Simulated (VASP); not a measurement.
Wanted: the native input for a VASP 6.6.1 run.

```yaml
Task: relaxation of cell and atoms
Functional: r2SCAN
Dispersion: D3(BJ)
Potentials_or_basis: VASP PAW PBE potentials, release 64 (Cd, S)
Cutoff: 550 eV
k_mesh: 7 × 7 × 4
Occupations: fermi-dirac, width 0.05 eV
Spin: no spin polarisation
Dipole_correction: no
Further_INCAR_settings: ALGO = Normal; EDIFF = 1e-07; IBRION = 2; EDIFFG = -0.01; NSW = 80; ISIF = 3
```

CdS:

```
Cd S
1.0
     4.15000    0.00000    0.00000
    -2.07500    3.59401    0.00000
     0.00000    0.00000    6.73700
Cd S
2 2
Cartesian
  2.0750 1.1980 3.3685
  0.0000 2.3960 0.0000
  2.0750 1.1980 5.8949
  0.0000 2.3960 2.5264
```

These files were run (other wordings do the same):

POSCAR

```
CdS
1.0
    4.1500000000      0.0000000000      0.0000000000
   -2.0750000000      3.5940054257      0.0000000000
    0.0000000000      0.0000000000      6.7370000000
Cd S
2 2
Direct
    0.6666666667      0.3333333333      0.5000000000
    0.3333333333      0.6666666667      0.0000000000
    0.6666666667      0.3333333333      0.8750000000
    0.3333333333      0.6666666667      0.3750000000
```

INCAR.step1

```
  PREC = Accurate
  ENCUT = 550
  ISMEAR = -1
  SIGMA = 0.05
  LREAL = F
  LASPH = T
  NELM = 120
  GGA = PE
  ALGO = Normal
  EDIFF = 1E-5
  LWAVE = T
  LCHARG = F
  GGA_COMPAT = F
  IBRION = 2
  ISIF = 3
  EDIFFG = -0.005
  NELMIN = 4
  NSW = 100
```

INCAR.step2

```
  PREC = Accurate
  ENCUT = 550
  EDIFF = 1E-7
  ISMEAR = -1
  SIGMA = 0.05
  LREAL = F
  LASPH = T
  NELM = 120
  ALGO = Normal
  ISIF = 3
  LWAVE = F
  LCHARG = F
  METAGGA = R2SCAN
  LMIXTAU = T
  IVDW = 12
  VDW_S6 = 1.0
  VDW_S8 = 0.78981345
  VDW_A1 = 0.49484001
  VDW_A2 = 5.73083694
  IBRION = 2
  NSW = 80
  EDIFFG = -0.01
  ISTART = 1
  GGA_COMPAT = F
  NELMIN = 4
```

KPOINTS

```
regular mesh
0
Gamma
  7 7 4
```

Potentials or basis: VASP PAW PBE potentials, release 64 (Cd, S).

The run is started by

```sh
$ cat potpaw_PBE.64/Cd/POTCAR potpaw_PBE.64/S/POTCAR > POTCAR
$ cp INCAR.step1 INCAR
$ mpirun -np 1 vasp_std > vasp.out
$ cp INCAR.step2 INCAR
$ mpirun -np 1 vasp_std > vasp.out
```

Results of the run:

```
Relaxed volume                        : 25.14 Å³/atom
Relaxed cell                          : a = 4.146 Å, b = 4.146 Å, c = 6.757 Å, α = 90.00°, β = 90.00°, γ = 120.00°
Space group after relaxing (to 0.1 Å) : P6_3mc (No. 186)
Energy gained by relaxing             : 0.2 meV/atom
Ionic steps                           : 3
Pressure after relaxing               : 0.0 GPa
Largest force after relaxing          : 0.008 eV/Å
Band gap on the k mesh                : 1.65 eV
Dispersion energy per atom            : -0.146 eV
```

Caveat: the PAW data sets were made with another functional, which shifts forces and pressure a little.

It took 21 min on 1 thread of Oxide Virtual Turin-like Processor, with other jobs on the host, peak memory 0.24 GiB.
